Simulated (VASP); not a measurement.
# ZrSb3 (P6_3/mmc) in VASP: further runs

Runs on ZrSb3. Level: PBE. Tasks: single point, relaxation of cell and atoms.

All numbers are computed with VASP 6.6.1; they aren't measurements. Logs are shortened: lines on timing, memory, paths and dates and some standing lists are left out, and cuts for length are marked.

## (1) The cell of the first run

The structure is hexagonal, space group P6_3/mmc (No. 194). Conventional cell: a = 6.494 Å, b = 6.494 Å, c = 5.571 Å, α = 90.00°, β = 90.00°, γ = 120.00°. Within 4.3 Å of Zr (site symmetry -6m2) lie 12 Sb at 3.25 to 3.29 Å. Sb (site symmetry mm2) has 8 Sb at 3.04 to 3.46 Å and 4 Zr at 3.25 to 3.29 Å within 4.0 Å.

## (2) Single point, PBE

Contents of INCAR:

```
  ALGO = Normal
  EDIFF = 1E-7
  ENCUT = 520
  GGA = PE
  ISIF = 2
  ISMEAR = 0
  LASPH = T
  LCHARG = F
  LREAL = F
  LWAVE = F
  NBANDS = 37
  NELM = 80
  PREC = Accurate
  SIGMA = 0.1
```

Contents of KPOINTS:

```
k-points
0
Gamma
  6 6 8
```

Contents of POSCAR:

```
ZrSb3
1.0
    6.4938684439      0.0000000000      0.0000000000
   -3.2469342219      5.6238550412      0.0000000000
    0.0000000000      0.0000000000      5.5708195063
Zr Sb
2 6
Direct
    0.3333333333      0.6666666667      0.2500000000
    0.6666666667      0.3333333333      0.7500000000
    0.8225163237      0.6450326473      0.2500000000
    0.1774836763      0.8225163237      0.7500000000
    0.3549673527      0.1774836763      0.2500000000
    0.1774836763      0.3549673527      0.7500000000
    0.8225163237      0.1774836763      0.2500000000
    0.6450326473      0.8225163237      0.7500000000
```

Potentials or basis: VASP PAW PBE potentials, release 64 (Zr_sv, Sb).

Run with:

```sh
$ cat potpaw_PBE.64/Zr_sv/POTCAR potpaw_PBE.64/Sb/POTCAR > POTCAR
$ mpirun -np 1 vasp_std > vasp.out
```

OUTCAR:

```text
EDIFF = 1E-7
   ENCUT = 520
   GGA = PE
   ISIF = 2
   ISMEAR = 0
   LASPH = T
   LREAL = F
   NELM = 80
   PREC = Accurate

 ion  position               nearest neighbor table
   1  0.333  0.667  0.250-   5 3.25   3 3.25   7 3.25   7 3.25   5 3.25   3 3.25   6 3.29   6 3.29
                             4 3.29   4 3.29   8 3.29   8 3.29
   2  0.667  0.333  0.750-   8 3.25   6 3.25   4 3.25   4 3.25   8 3.25   6 3.25   3 3.29   3 3.29
                             7 3.29   7 3.29   5 3.29   5 3.29
   3  0.823  0.645  0.250-   7 3.04   5 3.04   1 3.25   1 3.25   2 3.29   2 3.29   4 3.43   4 3.43
                             8 3.43   8 3.43   7 3.46   5 3.46
   4  0.177  0.823  0.750-   6 3.04   8 3.04   2 3.25   2 3.25   1 3.29   1 3.29   5 3.43   5 3.43
                             3 3.43   3 3.43   6 3.46   8 3.46
   5  0.355  0.177  0.250-   3 3.04   7 3.04   1 3.25   1 3.25   2 3.29   2 3.29   4 3.43   4 3.43
                             6 3.43   6 3.43   3 3.46   7 3.46
   6  0.177  0.355  0.750-   4 3.04   8 3.04   2 3.25   2 3.25   1 3.29   1 3.29   7 3.43   7 3.43
                             5 3.43   5 3.43   4 3.46   8 3.46
   7  0.823  0.177  0.250-   3 3.04   5 3.04   1 3.25   1 3.25   2 3.29   2 3.29   8 3.43   8 3.43
                             6 3.43   6 3.43   3 3.46   5 3.46
   8  0.645  0.823  0.750-   6 3.04   4 3.04   2 3.25   2 3.25   1 3.29   1 3.29   7 3.43   7 3.43
                             3 3.43   3 3.43   6 3.46   4 3.46

  LATTYP: Found a hexagonal cell.
 ALAT       =     6.4938684439
 C/A-ratio  =     0.8578583866

  Lattice vectors:

 A1 = (   6.4938684439,   0.0000000000,   0.0000000000)
 A2 = (  -3.2469342219,   5.6238550412,   0.0000000000)
 A3 = (   0.0000000000,   0.0000000000,   5.5708195063)

Analysis of symmetry for initial positions (statically):
=====================================================================
 Subroutine PRICEL returns:
 Original cell was already a primitive cell.

 Routine SETGRP: Setting up the symmetry group for a
 hexagonal supercell.

 Subroutine GETGRP returns: Found 24 space group operations
 (whereof 12 operations were pure point group operations)
 out of a pool of 24 trial point group operations.

The static configuration has the point symmetry D_3d.
 The point group associated with its full space group is D_6h.

Analysis of symmetry for dynamics (positions and initial velocities):
=====================================================================
 Subroutine PRICEL returns:
 Original cell was already a primitive cell.

 Routine SETGRP: Setting up the symmetry group for a
 hexagonal supercell.

 Subroutine GETGRP returns: Found 24 space group operations
 (whereof 12 operations were pure point group operations)
 out of a pool of 24 trial point group operations.

The dynamic configuration has the point symmetry D_3d.
 The point group associated with its full space group is D_6h.

 Subroutine INISYM returns: Found 24 space group operations
 (whereof 12 operations are pure point group operations),
 and found     1 'primitive' translations

----------------------------------------------------------------------------------------

                                     Primitive cell

  volume of cell :     203.4495

  direct lattice vectors                    reciprocal lattice vectors
     6.493868444  0.000000000  0.000000000     0.153991416  0.088906986  0.000000000
    -3.246934222  5.623855041  0.000000000     0.000000000  0.177813971  0.000000000
     0.000000000  0.000000000  5.570819506     0.000000000  0.000000000  0.179506803

  length of vectors
     6.493868444  6.493868444  5.570819506     0.177813971  0.177813971  0.179506803

  position of ions in fractional coordinates (direct lattice)
     0.333333333  0.666666667  0.250000000
     0.666666667  0.333333333  0.750000000
     0.822516324  0.645032647  0.250000000
     0.177483676  0.822516324  0.750000000
     0.354967353  0.177483676  0.250000000
     0.177483676  0.354967353  0.750000000
     0.822516324  0.177483676  0.250000000
     0.645032647  0.822516324  0.750000000

  ion indices of the primitive-cell ions
   primitive index   ion index
                 1           1
                 2           2
                 3           3
                 4           4
                 5           5
                 6           6
                 7           7
                 8           8

----------------------------------------------------------------------------------------

 KPOINTS: k-points

Automatic generation of k-mesh.
 Grid dimensions read from file:
 generate k-points for:    6    6    8

 Generating k-lattice:

  Cartesian coordinates                     Fractional coordinates (reciprocal lattice)
     0.025665236  0.014817831  0.000000000     0.166666667 -0.000000000  0.000000000
     0.000000000  0.029635662  0.000000000     0.000000000  0.166666667  0.000000000
     0.000000000  0.000000000  0.022438350     0.000000000  0.000000000  0.125000000

  Length of vectors
     0.029635662  0.029635662  0.022438350

  Shift w.r.t. Gamma in fractional coordinates (k-lattice)
     0.000000000  0.000000000  0.000000000

 Subroutine IBZKPT returns following result:
 ===========================================

 Found     35 irreducible k-points:

 Following reciprocal coordinates:
            Coordinates               Weight
  0.000000  0.000000  0.000000      1.000000
  0.166667  0.000000  0.000000      6.000000
  0.333333  0.000000  0.000000      6.000000
  0.500000  0.000000  0.000000      3.000000
  0.166667  0.166667  0.000000      6.000000
  0.333333  0.166667  0.000000     12.000000
[... 16 lines left out ...]
  0.166667  0.000000  0.375000     12.000000
  0.333333  0.000000  0.375000     12.000000
 [... further k-points ...]
   k-points           NKPTS =     35   k-points in BZ     NKDIM =     35   number of bands    NBANDS=     37
   number of dos      NEDOS =    301   number of ions     NIONS =      8
   total plane-waves  NPLWV =  96768
   dimension x,y,z NGX =    48 NGY =   48 NGZ =   42
   dimension x,y,z NGXF=    96 NGYF=   96 NGZF=   84
   ions per type =               2   6
   NGX,Y,Z   is equivalent  to a cutoff of  12.29, 12.29, 12.53 a.u.
   NGXF,Y,Z  is equivalent  to a cutoff of  24.58, 24.58, 25.07 a.u.
 SYSTEM =  unknown system
   PREC   = accura    normal or accurate (medium, high low for compatibility)
   ISTART =      0    job   : 0-new  1-cont  2-samecut
   ICHARG =      2    charge: 1-file 2-atom 10-const
   ISPIN  =      1    spin polarized calculation?
   LNONCOLLINEAR =      F non collinear calculations
   LSORBIT =      F    spin-orbit coupling
   LASPH  =      T    aspherical Exc in radial PAW
   ENCUT  =  520.0 eV  38.22 Ry    6.18 a.u.  12.07 12.07 10.36*2*pi/ulx,y,z
   NELM   =     80;   NELMIN=  2; NELMDL= -5     # of ELM steps
   EDIFF  = 0.1E-06   stopping-criterion for ELM
   LREAL  =      F    real-space projection
   EDIFFG = 0.1E-05   stopping-criterion for IOM
   NSW    =      0    number of steps for IOM
   IBRION =     -1    ionic relax: 0-MD 1-quasi-New 2-CG
   NFREE  =      0    steps in history (QN), initial steepest desc. (CG)
   ISIF   =      2    stress and relaxation
   ISYM   =      2    0-nonsym 1-usesym 2-fastsym
   POTIM  = 0.5000    time-step for ionic-motion
   TEBEG  =    0.0;   TEEND  =   0.0 temperature during run
   PSTRESS=    0.0 pullay stress
   NELECT =      54.0000    total number of electrons
   NUPDOWN=      -1.0000    fix difference up-down
   EMIN   =  10.00;   EMAX   =-10.00  energy-range for DOS
   EFERMI =   0.00;   METHOD = LEGACY
   ISMEAR =     0;   SIGMA  =   0.10  broadening in eV -4-tet -1-fermi 0-gaus
   EFERMI_NEDOS =   21; number of points for ismear=-14 and -15
   IALGO  =     38    algorithm
   IMIX   =      4    mixing-type and parameters
     AMIX     =   0.40;   BMIX     =  1.00
     AMIX_MAG =   1.60;   BMIX_MAG =  1.00
  volume/ion in A,a.u.               =      25.43       171.62
  Fermi-wavevector in a.u.,A,eV,Ry     =   1.052092  1.988166 15.060265  1.106898
  Thomas-Fermi vector in A             =   2.187161
   LORBIT       =      0    0 simple, 1 ext, 2 COOP (PROOUT), +10 PAW based schemes
   GGA     = PE    functional components
   LHFCALC =     F    Hartree Fock is set to
   AEXX    =    0.0000 exact exchange contribution
   IVDW    =     0    specifies the selected vdW correction
   LEPSILON=     F    determine dielectric tensor
   LRPA    =     F    only Hartree local field effects (RPA)
 non-spin polarized calculation
 Gauss-broadening in eV      SIGMA  =   0.10
  energy-cutoff  :      520.00
  volume of cell :      203.45
 maximum number of plane-waves:      5500
   NGX = 25   NGY = 25   NGZ = 21

 number of electron      54.0000005 magnetization

 Free energy of the ion-electron system (eV)
  ---------------------------------------------------
  ext. energy  EPLUGINS =         0.00000000
  ---------------------------------------------------
  free energy    TOTEN  =       -42.38090946 eV

  energy without entropy =      -42.34930622  energy(sigma->0) =      -42.36510784

 E-fermi :   9.1814     XC(G=0): -10.4937

 val. band max:        9.1763919669   @ k =   0.3333   0.1667   0.3750
 cond. band min:       9.2117962431   @ k =   0.0000   0.0000   0.0000
 fundamental gap:      0.0354042761
 Fermi energy:         9.1813983033

 k-point     1 :       0.0000    0.0000    0.0000
  band No.  band energies     occupation
      1     -40.7215      2.00000
      2     -40.7206      2.00000
      3     -18.7667      2.00000
      4     -18.7667      2.00000
      5     -18.7579      2.00000
      6     -18.7579      2.00000
[... 29 lines left out ...]
     36      11.4218      0.00000
     37      11.8281      0.00000

 k-point     2 :       0.1667    0.0000    0.0000
  band No.  band energies     occupation
      1     -40.7214      2.00000
      2     -40.7207      2.00000
      3     -18.7672      2.00000
      4     -18.7664      2.00000
      5     -18.7581      2.00000
      6     -18.7574      2.00000
[... 872 lines left out ...]
 k-point    24 :       0.3333    0.0000    0.3750
  band No.  band energies     occupation
      1     -40.7211      2.00000
      2     -40.7210      2.00000
      3     -18.7642      2.00000
      4     -18.7637      2.00000
      5     -18.7610      2.00000
      6     -18.7598      2.00000
[... 29 lines left out ...]
     36      11.6316      0.00000
     37      11.6707      0.00000

 [... further k-points ...]

------------------------ aborting loop because EDIFF is reached ----------------------------------------

  FORCE on cell =-STRESS in cart. coord.  units (eV):
  Direction    XX          YY          ZZ          XY          YZ          ZX
  --------------------------------------------------------------------------------------
  -------------------------------------------------------------------------------------
  Total        0.0110512      0.0110512     -0.0189992      0.0000000     -0.0000000      0.0000000
  in kB        0.0870285      0.0870285     -0.1496197      0.0000000     -0.0000000      0.0000000
  external PRESSURE =       0.0081458 kB  Pullay stress =       0.0000000 kB

 VOLUME and BASIS-vectors are now :
 -----------------------------------------------------------------------------
  energy-cutoff  :      520.00
  volume of cell :      203.45
      direct lattice vectors                 reciprocal lattice vectors
     6.493868444  0.000000000  0.000000000     0.153991416  0.088906986  0.000000000
    -3.246934222  5.623855041  0.000000000     0.000000000  0.177813971  0.000000000
     0.000000000  0.000000000  5.570819506     0.000000000  0.000000000  0.179506803

 POSITION                                       TOTAL-FORCE (eV/Angst)
 -----------------------------------------------------------------------------------
     -0.00000      3.74924      1.39270        -0.000000      0.000000     -0.000000
      3.24693      1.87462      4.17811        -0.000000      0.000000     -0.000000
      3.24693      3.62757      1.39270         0.000000      0.018868      0.000000
     -1.51810      4.62571      4.17811        -0.016341      0.009434     -0.000000
      1.72883      0.99814      1.39270        -0.016341     -0.009434      0.000000
     -0.00000      1.99628      4.17811        -0.000000     -0.018868      0.000000
      4.76503      0.99814      1.39270         0.016341     -0.009434     -0.000000
      1.51810      4.62571      4.17811         0.016341      0.009434     -0.000000
 -----------------------------------------------------------------------------------
    total drift:                               -0.000000      0.000000     -0.000000

  FREE ENERGIE OF THE ION-ELECTRON SYSTEM (eV)
  ---------------------------------------------------
  free  energy   TOTEN  =       -42.3809094635 eV

  energy  without entropy=      -42.3493062214  energy(sigma->0) =      -42.36510784
```

Wall time 2.2 min (1 thread of Intel Xeon 6975P-C (Granite Rapids), shared host); peak memory 0.43 GiB.

Results:

| Item | Value |
| --- | --- |
| Free energy | -42.3809 eV |
| Pressure | 0.0 GPa |
| Largest force | 0.019 eV/Å |
| Band gap on the k mesh | zero (bands 27 and 28 overlap by 1.19 eV) |

Forces on the atoms (eV/Å):
```
Zr   0.000  0.000  0.000
Zr   0.000  0.000  0.000
Sb   0.000  0.019  0.000
Sb  -0.016  0.009  0.000
Sb  -0.016 -0.009  0.000
Sb   0.000 -0.019  0.000
Sb   0.016 -0.009  0.000
Sb   0.016  0.009  0.000
```

Caveat: spin-orbit coupling is left out, which moves the levels of the heavy elements.

[end of part 1 of 2]

The gap in the log of VASP goes by the Fermi energy; the results here count the filled bands.